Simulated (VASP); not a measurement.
Set up this calculation in VASP 6.6.1, as the native input.

```
Task                   : single point
Functional             : PBE
Dispersion             : D3(BJ)
Potentials or basis    : VASP PAW PBE potentials, release 64 (Se, Mo_sv)
Cutoff                 : 400 eV
k mesh                 : 9 × 9 × 1
Occupations            : gaussian, width 0.02 eV
Spin                   : no spin polarisation
Dipole correction      : yes
Further INCAR settings : ALGO = Normal; EDIFF = 1e-06; NBANDS = 20; NELMDL = -8
```

The structure of MoSe2 lies in POSCAR:

```
MoSe2
1.0
    3.4130000000      0.0000000000      0.0000000000
   -1.7065000000      2.9557447031      0.0000000000
    0.0000000000      0.0000000000     32.6832869434
Se Mo
2 1
Direct
    0.3333333333      0.6666666667      0.4505137511
    0.3333333333      0.6666666667      0.5494634071
    0.0000000000      0.0000000000      0.4999876807
```

The input as run:

INCAR

```
SYSTEM = MoSe2
PREC     = Accurate       ! precision mode
ENCUT    = 400            ! plane-wave cutoff, eV
EDIFF    = 1E-6           ! SCF threshold, eV
ISMEAR   = 0              ! smearing method
SIGMA    = 0.02           ! smearing width, eV
LREAL    = .FALSE.        ! projectors in reciprocal space
LASPH    = .TRUE.         ! aspherical terms in the spheres
NELM     = 120            ! most SCF steps
ALGO     = Normal         ! electronic algorithm
ISIF     = 2              ! what is computed and relaxed
LWAVE    = .FALSE.        ! write WAVECAR
LCHARG   = .FALSE.        ! write CHGCAR
LDIPOL   = .TRUE.       
IDIPOL   = 3            
DIPOL    = 0.5 0.5 0.500
GGA      = PE             ! functional
IVDW     = 12             ! dispersion correction
NBANDS   = 20             ! bands
GGA_COMPAT= .FALSE.      
NELMDL   = -8
```

KPOINTS

```
regular mesh
0
G
  9 9 1
  0 0 0
```

Potentials or basis: VASP PAW PBE potentials, release 64 (Se, Mo_sv).

Launch:

```bash
$ cat potpaw_PBE.64/Se/POTCAR potpaw_PBE.64/Mo_sv/POTCAR > POTCAR
$ mpirun -np 1 vasp_std > vasp.out
```

Results of the run:

```yaml
Largest_force: 0.271 eV/Å
Band_gap_on_the_k_mesh: 1.02 eV, indirect (least direct gap 1.17 eV)
Dispersion_energy_per_atom: -0.325 eV
```

Wall time 67 s on 1 thread of Intel(R) Xeon(R) 6975P-C (Granite Rapids), on a shared host, peak memory 0.36 GiB.
